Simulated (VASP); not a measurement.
# Sc3Al (Pmmm) in VASP: single point with PBE

Aim: the single point of Sc3Al with PBE.

All numbers are computed with VASP 6.6.1; they aren't measurements. Logs are shortened: lines on timing, memory, paths and dates and some standing lists are left out, and cuts for length are marked.

**1. The cell of the first run**

Symmetry: Pmmm, No. 47, orthorhombic system. Conventional cell: a = 2.928 Å, b = 4.140 Å, c = 5.856 Å, α = 90.00°, β = 90.00°, γ = 90.00°. Sc (site symmetry mm2) has 8 Sc at 2.93 Å and 4 Al at 2.93 Å within 3.9 Å. Sc (site symmetry mmm) has 10 Sc at 2.93 Å and 2 Al at 2.93 Å within 3.9 Å. Al (site symmetry mmm) has 10 Sc at 2.93 Å and 2 Al at 2.93 Å within 3.9 Å.

**2. Single point, PBE**

Contents of INCAR:

```
SYSTEM = Sc3Al
PREC     = Accurate       ! precision mode
ENCUT    = 520            ! plane-wave cutoff, eV
EDIFF    = 1E-6           ! SCF threshold, eV
ISMEAR   = 0              ! smearing method
SIGMA    = 0.1            ! smearing width, eV
LREAL    = .FALSE.        ! projectors in reciprocal space
LASPH    = .TRUE.         ! aspherical terms in the spheres
NELM     = 80             ! most SCF steps
ALGO     = Normal         ! electronic algorithm
ISIF     = 2              ! what is computed and relaxed
LWAVE    = .FALSE.        ! write WAVECAR
LCHARG   = .FALSE.        ! write CHGCAR
GGA      = PE             ! functional
NBANDS   = 26             ! bands
```

Contents of KPOINTS:

```
Automatic mesh
0
G
  6 4 4
  0 0 0
```

Contents of POSCAR:

```
Sc3Al
1.0
    2.9277516800      0.0000000000      0.0000000000
    0.0000000000      4.1404661300      0.0000000000
    0.0000000000      0.0000000000      5.8555033600
Sc Al
3 1
Direct
    0.0000000000      0.0000000000      0.7500000000
    0.0000000000      0.0000000000      0.2500000000
    0.5000000000      0.5000000000      0.5000000000
    0.5000000000      0.5000000000      0.0000000000
```

Potentials or basis: VASP PAW PBE potentials, release 64 (Sc_sv, Al).

On the command line:

```console
$ cat potpaw_PBE.64/Sc_sv/POTCAR potpaw_PBE.64/Al/POTCAR > POTCAR
$ mpirun -np 1 vasp_std > vasp.out
```

OUTCAR:

```text
SYSTEM = Sc3Al
   PREC = Accurate
   ENCUT = 520
   EDIFF = 1E-6
   ISMEAR = 0
   LREAL = .FALSE.
   LASPH = .TRUE.
   NELM = 80
   ISIF = 2
   GGA = PE

 ion  position               nearest neighbor table
   1  0.000  0.000  0.750-   3 2.93   4 2.93   3 2.93   4 2.93   3 2.93   4 2.93   3 2.93   4 2.93
                             2 2.93   2 2.93
   2  0.000  0.000  0.250-   3 2.93   4 2.93   3 2.93   4 2.93   3 2.93   4 2.93   3 2.93   4 2.93
                             1 2.93   1 2.93
   3  0.500  0.500  0.500-   1 2.93   2 2.93   1 2.93   2 2.93   1 2.93   2 2.93   1 2.93   2 2.93
                             4 2.93   4 2.93
   4  0.500  0.500  0.000-   1 2.93   2 2.93   1 2.93   2 2.93   1 2.93   2 2.93   1 2.93   2 2.93
                             3 2.93   3 2.93

  LATTYP: Found a simple orthorhombic cell.
 ALAT       =     2.9277516800
 B/A-ratio  =     1.4142135613
 C/A-ratio  =     2.0000000000

  Lattice vectors:

 A1 = (   2.9277516800,   0.0000000000,   0.0000000000)
 A2 = (   0.0000000000,   4.1404661300,   0.0000000000)
 A3 = (   0.0000000000,   0.0000000000,   5.8555033600)

Analysis of symmetry for initial positions (statically):
=====================================================================
 Subroutine PRICEL returns:
 Original cell was already a primitive cell.

 Routine SETGRP: Setting up the symmetry group for a
 simple orthorhombic supercell.

 Subroutine GETGRP returns: Found  8 space group operations
 (whereof  8 operations were pure point group operations)
 out of a pool of  8 trial point group operations.

The static configuration has the point symmetry D_2h.

Analysis of symmetry for dynamics (positions and initial velocities):
=====================================================================
 Subroutine PRICEL returns:
 Original cell was already a primitive cell.

 Routine SETGRP: Setting up the symmetry group for a
 simple orthorhombic supercell.

 Subroutine GETGRP returns: Found  8 space group operations
 (whereof  8 operations were pure point group operations)
 out of a pool of  8 trial point group operations.

The dynamic configuration has the point symmetry D_2h.

 Subroutine INISYM returns: Found  8 space group operations
 (whereof  8 operations are pure point group operations),
 and found     1 'primitive' translations

----------------------------------------------------------------------------------------

                                     Primitive cell

  volume of cell :      70.9819
[... 93 lines left out ...]
   EDIFF  = 0.1E-05   stopping-criterion for ELM
   LREAL  =      F    real-space projection
   EDIFFG = 0.1E-04   stopping-criterion for IOM
   NSW    =      0    number of steps for IOM
   IBRION =     -1    ionic relax: 0-MD 1-quasi-New 2-CG
   NFREE  =      0    steps in history (QN), initial steepest desc. (CG)
   ISIF   =      2    stress and relaxation
   ISYM   =      2    0-nonsym 1-usesym 2-fastsym
   POTIM  = 0.5000    time-step for ionic-motion
   TEBEG  =    0.0;   TEEND  =   0.0 temperature during run
   PSTRESS=    0.0 pullay stress
   NELECT =      36.0000    total number of electrons
   NUPDOWN=      -1.0000    fix difference up-down
   EMIN   =  10.00;   EMAX   =-10.00  energy-range for DOS
   EFERMI =   0.00;   METHOD = LEGACY
   ISMEAR =     0;   SIGMA  =   0.10  broadening in eV -4-tet -1-fermi 0-gaus
   EFERMI_NEDOS =   21; number of points for ismear=-14 and -15
   IALGO  =     38    algorithm
   IMIX   =      4    mixing-type and parameters
     AMIX     =   0.40;   BMIX     =  1.00
     AMIX_MAG =   1.60;   BMIX_MAG =  1.00
  volume/ion in A,a.u.               =      17.75       119.75
  Fermi-wavevector in a.u.,A,eV,Ry     =   1.305549  2.467129 23.190553  1.704458
  Thomas-Fermi vector in A             =   2.436410
   LORBIT       =      0    0 simple, 1 ext, 2 COOP (PROOUT), +10 PAW based schemes
   GGA     = PE    functional components
   LHFCALC =     F    Hartree Fock is set to
   AEXX    =    0.0000 exact exchange contribution
   IVDW    =     0    specifies the selected vdW correction
   LEPSILON=     F    determine dielectric tensor
   LRPA    =     F    only Hartree local field effects (RPA)
 non-spin polarized calculation
 Gauss-broadening in eV      SIGMA  =   0.10
  energy-cutoff  :      520.00
  volume of cell :       70.98
 maximum number of plane-waves:      1961
 NGX is ok and might be reduce to    24
   NGX = 11   NGY = 15   NGZ = 21

 number of electron      35.9999991 magnetization

 Free energy of the ion-electron system (eV)
  ---------------------------------------------------
  ext. energy  EPLUGINS =         0.00000000
  ---------------------------------------------------
  free energy    TOTEN  =       -22.26227290 eV

  energy without entropy =      -22.23750828  energy(sigma->0) =      -22.24989059

 E-fermi :   6.1351     XC(G=0): -10.9438

 val. band max:        6.1235527078   @ k =   0.3333   0.2500   0.2500
 cond. band min:       6.1467999534   @ k =   0.5000   0.5000   0.2500
 fundamental gap:      0.0232472456
 Fermi energy:         6.1350569002

 k-point     1 :       0.0000    0.0000    0.0000
  band No.  band energies     occupation
      1     -42.6992      2.00000
      2     -42.5748      2.00000
      3     -42.4214      2.00000
      4     -21.6539      2.00000
      5     -21.6492      2.00000
      6     -21.3018      2.00000
[... 685 lines left out ...]
     25       9.3674      0.00000
     26       9.5071      0.00000

 [... further k-points ...]

------------------------ aborting loop because EDIFF is reached ----------------------------------------

  FORCE on cell =-STRESS in cart. coord.  units (eV):
  Direction    XX          YY          ZZ          XY          YZ          ZX
  --------------------------------------------------------------------------------------
  -------------------------------------------------------------------------------------
  Total        8.8072005      8.5886160      7.8820261     -0.0000000      0.0000000      0.0000000
  in kB      198.7928474    193.8590404    177.9101554     -0.0000000      0.0000000      0.0000000
  external PRESSURE =     190.1873477 kB  Pullay stress =       0.0000000 kB

 VOLUME and BASIS-vectors are now :
 -----------------------------------------------------------------------------
  energy-cutoff  :      520.00
  volume of cell :       70.98
      direct lattice vectors                 reciprocal lattice vectors
     2.927751680  0.000000000  0.000000000     0.341559022  0.000000000  0.000000000
     0.000000000  4.140466130  0.000000000     0.000000000  0.241518701  0.000000000
     0.000000000  0.000000000  5.855503360     0.000000000  0.000000000  0.170779511

 POSITION                                       TOTAL-FORCE (eV/Angst)
 -----------------------------------------------------------------------------------
      0.00000      0.00000      4.39163         0.000000      0.000000      0.748527
      0.00000      0.00000      1.46388        -0.000000      0.000000     -0.748527
      1.46388      2.07023      2.92775         0.000000      0.000000      0.000000
      1.46388      2.07023      0.00000         0.000000      0.000000      0.000000
 -----------------------------------------------------------------------------------
    total drift:                                0.000000      0.000000     -0.000000

  FREE ENERGIE OF THE ION-ELECTRON SYSTEM (eV)
  ---------------------------------------------------
  free  energy   TOTEN  =       -22.2622729015 eV

  energy  without entropy=      -22.2375082847  energy(sigma->0) =      -22.24989059
```

stdout:

```text
POSCAR found type information on POSCAR ScAl
 POSCAR found :  2 types and       4 ions
 scaLAPACK will be used
 LDA part: xc-table for (Slater+PW92), standard interpolation
 POSCAR, INCAR and KPOINTS ok, starting setup
 FFT: planning ... GRIDC
 FFT: planning ... GRID_SOFT
 FFT: planning ... GRID
 WAVECAR not read
 entering main loop
```

Run time: 48 s. Hardware: 1 thread of Intel Xeon Platinum 8259CL at 2.50GHz (Skylake/Cascade Lake), shared host; peak memory 0.21 GiB.

What came out:

- Free energy: -22.2623 eV
- Pressure: 19.0 GPa
- Largest force: 0.749 eV/Å
- Band gap on the k mesh: zero (band 18 reaches 6.46 eV, above the bottom of band 19 at 5.61 eV)

Forces on the atoms (eV/Å):
```
Sc   0.000  0.000  0.749
Sc   0.000  0.000 -0.749
Sc   0.000  0.000  0.000
Al   0.000  0.000  0.000
```

Levels at points of the mesh, in eV from the Fermi level:
| k point | band 14 | band 15 | band 16 | band 17 | band 18 | band 19 | band 20 | band 21 | band 22 | band 23 |
| --- | --- | --- | --- | --- | --- | --- | --- | --- | --- | --- |
| (0.00, 0.00, 0.00) | -2.94 | -2.77 | -1.64 | -0.88 | -0.52 | 0.55 | 1.14 | 1.76 | 2.01 | 2.35 |
| (0.50, 0.00, 0.00) | -3.30 | -1.99 | -1.43 | -0.86 | -0.55 | -0.53 | 0.47 | 1.11 | 2.07 | 2.24 |
| (0.00, 0.50, 0.00) | -4.19 | -2.33 | -1.50 | -1.10 | 0.05 | 0.17 | 1.35 | 1.85 | 2.01 | 2.07 |
| (0.50, 0.50, 0.00) | -2.29 | -1.97 | -1.67 | -0.85 | -0.16 | 0.32 | 0.66 | 1.04 | 1.41 | 2.10 |
| (0.00, 0.00, 0.50) | -4.88 | -1.79 | -1.07 | -0.66 | -0.36 | 0.33 | 1.11 | 1.29 | 2.04 | 2.45 |
| (0.50, 0.00, 0.50) | -3.42 | -1.86 | -1.22 | -0.61 | -0.60 | -0.27 | 0.47 | 0.64 | 1.66 | 1.66 |
| (0.00, 0.50, 0.50) | -3.77 | -3.08 | -2.09 | -1.01 | 0.08 | 0.64 | 1.56 | 1.60 | 1.91 | 2.19 |
| (0.50, 0.50, 0.50) | -2.46 | -2.08 | -1.65 | -1.05 | -0.30 | 0.38 | 0.82 | 0.99 | 1.17 | 2.43 |

Caveat: the k points lie up to 0.38 Å⁻¹ apart.
